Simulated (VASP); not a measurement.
# Cu3AgPt (Pm-3m) in VASP: single point with PBE

Aim: the single point of Cu3AgPt with PBE.

Program: VASP 6.6.1. These are calculated values, not measurements. Logs are shortened: lines on timing, memory, paths and dates and some standing lists are left out, and cuts for length are marked.

### Step 1. The cell of the first run

The structure is cubic, space group Pm-3m (No. 221). The conventional cell has a = 4.188 Å, b = 4.188 Å, c = 4.188 Å, α = 90.00°, β = 90.00°, γ = 90.00°. Ag (site symmetry m-3m) has 12 Cu at 2.96 Å and 8 Pt at 3.63 Å within 3.9 Å. Pt (site symmetry m-3m) has 6 Cu at 2.09 Å within 2.8 Å. Within 2.8 Å of Cu (site symmetry 4/mmm) lie 2 Pt at 2.09 Å.

### Step 2. Single point, PBE

Contents of POSCAR:

```
Cu3AgPt
1.0
    4.1881570000      0.0000000000      0.0000000000
    0.0000000000      4.1881570000      0.0000000000
    0.0000000000      0.0000000000      4.1881570000
Ag Pt Cu
1 1 3
Direct
    0.0000000000      0.0000000000      0.0000000000
    0.5000000000      0.5000000000      0.5000000000
    0.0000000000      0.5000000000      0.5000000000
    0.5000000000      0.0000000000      0.5000000000
    0.5000000000      0.5000000000      0.0000000000
```

Contents of INCAR.step1:

```
ALGO = Normal
EDIFF = 1E-6
ENCUT = 520
GGA = PE
GGA_COMPAT = F
ISIF = 2
ISMEAR = -1
LASPH = T
LCHARG = T
LMAXMIX = 4
LORBIT = 11
LREAL = F
LWAVE = F
NBANDS = 35
NEDOS = 2001
NELM = 120
PREC = Accurate
SIGMA = 0.1
```

Contents of KPOINTS.step1:

```
k-points
0
Gamma
  8 8 8
```

Contents of INCAR.step2:

```
ALGO = Normal
EDIFF = 1E-6
ENCUT = 520
GGA = PE
GGA_COMPAT = F
ICHARG = 11
ISIF = 2
ISMEAR = -5
LASPH = T
LCHARG = F
LMAXMIX = 4
LORBIT = 11
LREAL = F
LWAVE = F
NBANDS = 35
NEDOS = 1001
NELM = 120
PREC = Accurate
SIGMA = 0.1
```

Contents of KPOINTS.step2:

```
k-points
0
Gamma
  12 12 12
```

Potentials or basis: VASP PAW PBE potentials, release 64 (Ag, Pt, Cu).

Command:

```bash
cat potpaw_PBE.64/Ag/POTCAR potpaw_PBE.64/Pt/POTCAR potpaw_PBE.64/Cu/POTCAR > POTCAR
cp INCAR.step1 INCAR
cp KPOINTS.step1 KPOINTS
mpirun -np 1 vasp_std > vasp.out
cp INCAR.step2 INCAR
cp KPOINTS.step2 KPOINTS
mpirun -np 1 vasp_std > vasp.out
```

OUTCAR:

```text
EDIFF = 1E-6
   ENCUT = 520
   GGA = PE
   ICHARG = 11
   ISIF = 2
   ISMEAR = -5
   LASPH = T
   LORBIT = 11
   LREAL = F
   NELM = 120
   PREC = Accurate

 ion  position               nearest neighbor table
   1  0.000  0.000  0.000-   3 2.96   4 2.96   5 2.96   3 2.96   4 2.96   3 2.96   5 2.96   3 2.96
                             4 2.96   5 2.96   4 2.96   5 2.96
   2  0.500  0.500  0.500-   3 2.09   4 2.09   5 2.09   5 2.09   4 2.09   3 2.09
   3  0.000  0.500  0.500-   2 2.09   2 2.09   1 2.96   1 2.96   1 2.96   1 2.96
   4  0.500  0.000  0.500-   2 2.09   2 2.09   1 2.96   1 2.96   1 2.96   1 2.96
   5  0.500  0.500  0.000-   2 2.09   2 2.09   1 2.96   1 2.96   1 2.96   1 2.96

  LATTYP: Found a simple cubic cell.
 ALAT       =     4.1881570000

  Lattice vectors:

 A1 = (   4.1881570000,   0.0000000000,   0.0000000000)
 A2 = (   0.0000000000,   4.1881570000,   0.0000000000)
 A3 = (   0.0000000000,   0.0000000000,   4.1881570000)

Analysis of symmetry for initial positions (statically):
=====================================================================
 Subroutine PRICEL returns:
 Original cell was already a primitive cell.

 Routine SETGRP: Setting up the symmetry group for a
 simple cubic supercell.

 Subroutine GETGRP returns: Found 48 space group operations
 (whereof 48 operations were pure point group operations)
 out of a pool of 48 trial point group operations.

The static configuration has the point symmetry O_h .

Analysis of symmetry for dynamics (positions and initial velocities):
=====================================================================
 Subroutine PRICEL returns:
 Original cell was already a primitive cell.

 Routine SETGRP: Setting up the symmetry group for a
 simple cubic supercell.

 Subroutine GETGRP returns: Found 48 space group operations
 (whereof 48 operations were pure point group operations)
 out of a pool of 48 trial point group operations.

The dynamic configuration has the point symmetry O_h .

 Subroutine INISYM returns: Found 48 space group operations
 (whereof 48 operations are pure point group operations),
 and found     1 'primitive' translations

----------------------------------------------------------------------------------------

                                     Primitive cell

  volume of cell :      73.4630

  direct lattice vectors                    reciprocal lattice vectors
     4.188157000  0.000000000  0.000000000     0.238768508  0.000000000  0.000000000
     0.000000000  4.188157000  0.000000000     0.000000000  0.238768508  0.000000000
     0.000000000  0.000000000  4.188157000     0.000000000  0.000000000  0.238768508

  length of vectors
     4.188157000  4.188157000  4.188157000     0.238768508  0.238768508  0.238768508

  position of ions in fractional coordinates (direct lattice)
     0.000000000  0.000000000  0.000000000
     0.500000000  0.500000000  0.500000000
     0.000000000  0.500000000  0.500000000
     0.500000000  0.000000000  0.500000000
     0.500000000  0.500000000  0.000000000

  ion indices of the primitive-cell ions
   primitive index   ion index
                 1           1
                 2           2
                 3           3
                 4           4
                 5           5

----------------------------------------------------------------------------------------

 KPOINTS: k-points

Automatic generation of k-mesh.
 Grid dimensions read from file:
 generate k-points for:   12   12   12

 Generating k-lattice:

  Cartesian coordinates                     Fractional coordinates (reciprocal lattice)
     0.019897376  0.000000000  0.000000000     0.083333333  0.000000000  0.000000000
     0.000000000  0.019897376  0.000000000     0.000000000  0.083333333  0.000000000
     0.000000000  0.000000000  0.019897376     0.000000000  0.000000000  0.083333333

  Length of vectors
     0.019897376  0.019897376  0.019897376

  Shift w.r.t. Gamma in fractional coordinates (k-lattice)
     0.000000000  0.000000000  0.000000000

 TETIRR: Found    854 inequivalent tetrahedra from    10368

 Subroutine IBZKPT returns following result:
 ===========================================

 Found     84 irreducible k-points:

 Following reciprocal coordinates:
            Coordinates               Weight
  0.000000  0.000000  0.000000      1.000000
  0.083333  0.000000  0.000000      6.000000
  0.166667  0.000000  0.000000      6.000000
  0.250000  0.000000  0.000000      6.000000
  0.333333  0.000000  0.000000      6.000000
  0.416667  0.000000  0.000000      6.000000
[... 16 lines left out ...]
  0.333333  0.333333  0.000000     12.000000
  0.416667  0.333333  0.000000     24.000000
 [... further k-points ...]
   k-points           NKPTS =     84   k-points in BZ     NKDIM =     84   number of bands    NBANDS=     35
   number of dos      NEDOS =   1001   number of ions     NIONS =      5
   total plane-waves  NPLWV =  32768
   dimension x,y,z NGX =    32 NGY =   32 NGZ =   32
   dimension x,y,z NGXF=    64 NGYF=   64 NGZF=   64
   ions per type =               1   1   3
   NGX,Y,Z   is equivalent  to a cutoff of  12.70, 12.70, 12.70 a.u.
   NGXF,Y,Z  is equivalent  to a cutoff of  25.40, 25.40, 25.40 a.u.
 SYSTEM =  unknown system
   PREC   = accura    normal or accurate (medium, high low for compatibility)
   ISTART =      0    job   : 0-new  1-cont  2-samecut
   ICHARG =     11    charge: 1-file 2-atom 10-const
   ISPIN  =      1    spin polarized calculation?
   LNONCOLLINEAR =      F non collinear calculations
   LSORBIT =      F    spin-orbit coupling
   LASPH  =      T    aspherical Exc in radial PAW
   ENCUT  =  520.0 eV  38.22 Ry    6.18 a.u.   7.79  7.79  7.79*2*pi/ulx,y,z
   NELM   =    120;   NELMIN=  2; NELMDL=  0     # of ELM steps
   EDIFF  = 0.1E-05   stopping-criterion for ELM
   LREAL  =      F    real-space projection
   EDIFFG = 0.1E-04   stopping-criterion for IOM
   NSW    =      0    number of steps for IOM
   IBRION =     -1    ionic relax: 0-MD 1-quasi-New 2-CG
   NFREE  =      0    steps in history (QN), initial steepest desc. (CG)
   ISIF   =      2    stress and relaxation
   ISYM   =      2    0-nonsym 1-usesym 2-fastsym
   POTIM  = 0.5000    time-step for ionic-motion
   TEBEG  =    0.0;   TEEND  =   0.0 temperature during run
   PSTRESS=    0.0 pullay stress
   NELECT =      54.0000    total number of electrons
   NUPDOWN=      -1.0000    fix difference up-down
   EMIN   =  10.00;   EMAX   =-10.00  energy-range for DOS
   EFERMI =   0.00;   METHOD = LEGACY
   ISMEAR =    -5;   SIGMA  =   0.10  broadening in eV -4-tet -1-fermi 0-gaus
   EFERMI_NEDOS =   21; number of points for ismear=-14 and -15
   IALGO  =     38    algorithm
   IMIX   =      4    mixing-type and parameters
     AMIX     =   0.40;   BMIX     =  1.00
     AMIX_MAG =   1.60;   BMIX_MAG =  1.00
  volume/ion in A,a.u.               =      14.69        99.15
  Fermi-wavevector in a.u.,A,eV,Ry     =   1.477462  2.791999 29.700095  2.182895
  Thomas-Fermi vector in A             =   2.591864
   LORBIT       =     11    0 simple, 1 ext, 2 COOP (PROOUT), +10 PAW based schemes
   GGA     = PE    functional components
   LHFCALC =     F    Hartree Fock is set to
   AEXX    =    0.0000 exact exchange contribution
   IVDW    =     0    specifies the selected vdW correction
   LEPSILON=     F    determine dielectric tensor
   LRPA    =     F    only Hartree local field effects (RPA)
 non-spin polarized calculation
 Fermi weights with tetrahedron method with Bloechl corrections
  energy-cutoff  :      520.00
  volume of cell :       73.46
 maximum number of plane-waves:      2008
 NGX is ok and might be reduce to    32

 number of electron      54.0000081 magnetization

 Free energy of the ion-electron system (eV)
  ---------------------------------------------------
  ext. energy  EPLUGINS =         0.00000000
  ---------------------------------------------------
  free energy    TOTEN  =       -12.25827023 eV

  energy without entropy =      -12.25827023  energy(sigma->0) =      -12.25827023

 E-fermi :   7.5501     XC(G=0): -12.0318

 val. band max:        7.6001588626   @ k =   0.1667   0.0833   0.0000
 cond. band min:       7.5269170620   @ k =   0.2500   0.2500   0.0000
 fundamental gap:     -0.0732418006
 Fermi energy:         7.5500800812

 k-point     1 :       0.0000    0.0000    0.0000
  band No.  band energies     occupation
      1      -1.2948      2.00000
      2       0.1735      2.00000
      3       0.1735      2.00000
      4       1.0923      2.00000
      5       1.0923      2.00000
      6       1.0923      2.00000
[... 27 lines left out ...]
     34      15.9123      0.00000
     35      15.9124      0.00000

 k-point     2 :       0.0833    0.0000    0.0000
  band No.  band energies     occupation
      1      -1.2313      2.00000
      2       0.1782      2.00000
      3       0.2430      2.00000
      4       1.1011      2.00000
      5       1.1250      2.00000
      6       1.1250      2.00000
[... 27 lines left out ...]
     34      15.9166      0.00000
     35      15.9296      0.00000

 k-point     3 :       0.1667    0.0000    0.0000
  band No.  band energies     occupation
      1      -1.0545      2.00000
      2       0.1910      2.00000
      3       0.4518      2.00000
      4       1.1259      2.00000
      5       1.2195      2.00000
      6       1.2195      2.00000
[... 27 lines left out ...]
     34      15.7006      0.00000
     35      15.9822      0.00000

 k-point     4 :       0.2500    0.0000    0.0000
  band No.  band energies     occupation
      1      -0.8049      2.00000
      2       0.2083      2.00000
      3       0.7977      2.00000
      4       1.1610      2.00000
      5       1.3632      2.00000
      6       1.3632      2.00000
[... 27 lines left out ...]
     34      15.3305      0.00000
     35      15.9842      0.00000

 k-point     5 :       0.3333    0.0000    0.0000
  band No.  band energies     occupation
      1      -0.5441      2.00000
      2       0.2256      2.00000
      3       1.1975      2.00000
      4       1.2613      2.00000
      5       1.5307      2.00000
      6       1.5307      2.00000
[... 638 lines left out ...]
 k-point    22 :       0.5000    0.2500    0.0000
  band No.  band energies     occupation
      1       0.0087      2.00000
      2       0.9664      2.00000
      3       1.4345      2.00000
      4       1.6947      2.00000
      5       1.7993      2.00000
      6       2.5896      2.00000
[... 27 lines left out ...]
     34      17.6971      0.00000
     35      17.7665      0.00000

 k-point    23 :       0.3333    0.3333    0.0000
  band No.  band energies     occupation
      1      -0.0286      2.00000
      2       1.2294      2.00000
      3       1.4961      2.00000
      4       1.5872      2.00000
      5       1.7701      2.00000
      6       1.8338      2.00000
[... 27 lines left out ...]
     34      16.2770      0.00000
     35      17.2025      0.00000

 k-point    24 :       0.4167    0.3333    0.0000
  band No.  band energies     occupation
      1       0.0455      2.00000
      2       1.4893      2.00000
      3       1.5347      2.00000
      4       1.6457      2.00000
      5       1.8631      2.00000
      6       2.2831      2.00000
[... 27 lines left out ...]
     34      16.6000      0.00000
     35      17.3356      0.00000

 [... further k-points ...]

------------------------ aborting loop because EDIFF is reached ----------------------------------------

  FORCE on cell =-STRESS in cart. coord.  units (eV):
  Direction    XX          YY          ZZ          XY          YZ          ZX
  --------------------------------------------------------------------------------------
  -------------------------------------------------------------------------------------
  Total       26.6804361     26.6804361     26.6804361      0.0000000      0.0000000      0.0000000
  in kB      581.8816278    581.8816278    581.8816278      0.0000000      0.0000000      0.0000000
  external PRESSURE =     581.8816278 kB  Pullay stress =       0.0000000 kB

 VOLUME and BASIS-vectors are now :
 -----------------------------------------------------------------------------
  energy-cutoff  :      520.00
  volume of cell :       73.46
      direct lattice vectors                 reciprocal lattice vectors
     4.188157000  0.000000000  0.000000000     0.238768508  0.000000000  0.000000000
     0.000000000  4.188157000  0.000000000     0.000000000  0.238768508  0.000000000
     0.000000000  0.000000000  4.188157000     0.000000000  0.000000000  0.238768508

 POSITION                                       TOTAL-FORCE (eV/Angst)
 -----------------------------------------------------------------------------------
      0.00000      0.00000      0.00000         0.000000      0.000000      0.000000
      2.09408      2.09408      2.09408         0.000000      0.000000      0.000000
      0.00000      2.09408      2.09408         0.000000      0.000000      0.000000
      2.09408      0.00000      2.09408         0.000000      0.000000      0.000000
      2.09408      2.09408      0.00000         0.000000      0.000000      0.000000
 -----------------------------------------------------------------------------------
    total drift:                                0.000000     -0.000000     -0.000000

  FREE ENERGIE OF THE ION-ELECTRON SYSTEM (eV)
  ---------------------------------------------------
  free  energy   TOTEN  =       -12.2582702279 eV

  energy  without entropy=      -12.2582702279  energy(sigma->0) =      -12.25827023

 total charge

# of ion       s       p       d       tot
------------------------------------------
    1        0.317   0.204   9.191   9.712
    2        1.062   0.794   8.607  10.463
    3        0.548   0.446   9.281  10.274
    4        0.548   0.446   9.281  10.274
    5        0.548   0.446   9.281  10.274
--------------------------------------------------
tot          3.022   2.335  45.641  50.998
```

Wall time 3.2 min (1 thread of Intel Xeon 8481C, shared host); peak memory 0.33 GiB.

Results:

```yaml
Valence_electrons_inside_the_program's_atomic_spheres: Ag 9.71; Pt 10.46; Cu 10.27
```

Levels at points of the mesh, in eV from the Fermi level:
```
           k point  band 24  band 25  band 26  band 27  band 28  band 29  band 30  band 31
(0.00, 0.00, 0.00)     0.15     0.15     0.15     0.53     0.53     0.53     4.22     7.24
(0.50, 0.00, 0.00)    -0.73    -0.73    -0.45     0.13     3.60     3.60     5.30     5.62
(0.50, 0.50, 0.00)    -1.41    -1.41    -0.83    -0.75    -0.75     0.20     5.61     6.85
(0.50, 0.50, 0.50)    -2.04    -1.99    -1.99     1.09     1.09     1.09     1.67     1.67
```

Caveat: spin-orbit coupling is left out, which moves the levels of the heavy elements.
